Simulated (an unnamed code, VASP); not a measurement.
# AlAs: VASP beside the unnamed code

```
Al As
1.0
     4.03816    0.00000    0.00000
    -2.01908    3.49715    0.00000
     0.00000    0.00000   28.00000
Al As
1 1
Direct
  0.33333 0.66667 0.50819
  0.66667 0.33333 0.49181
```

Alike in both runs: functional PBE; dispersion D3(BJ); k mesh 9 × 9 × 1; occupations gaussian, width 0.02 eV; no spin polarisation.

The unnamed code relaxed the structure, and its values are those at the end. VASP's run is a single point on that final structure, the one shown.

|  | VASP | unnamed code |
| --- | --- | --- |
| version | VASP 6.6.1 | unnamed code |
| potentials or method | VASP PAW PBE potentials, release 64 (Al, As), cutoff 400 eV | scalar-relativistic, plane waves, PAW |
| valence electrons in the cell | 8 | 18 |

VASP gave:

```
gap on the k mesh at the Fermi level (eV) : 1.80
least direct gap on the mesh (eV)         : 2.15
```

Question: Which values does the unnamed code return?

Answer: gap on the k mesh at the Fermi level (eV): 1.81; least direct gap on the mesh (eV): 2.16.

VASP's potentials hold 8 valence electrons a cell and the unnamed code's 18, so a difference there can come from the potentials and not from the codes.

Time and hardware:

|  | VASP | unnamed code |
| --- | --- | --- |
| wall time | not given | 33 s |
| run on | 1 core | 1 thread |
| processor | Intel Xeon 6975P-C (Granite Rapids) | Intel Xeon Platinum 8488C (Sapphire Rapids) |
| launch command | `mpirun -np 1 vasp_std > vasp.out` | `dft run input.yaml --threads 1 --pin off --max-ram 3072MiB --backend cpu --events-out ev --progress --plain --runs-dir out` |

Each time is that of a single run on a host shared with other jobs, which can slow it. The unnamed code's time covers its whole relaxation, of 5 steps. The unnamed code was a development build. These times show the scale of the cost.
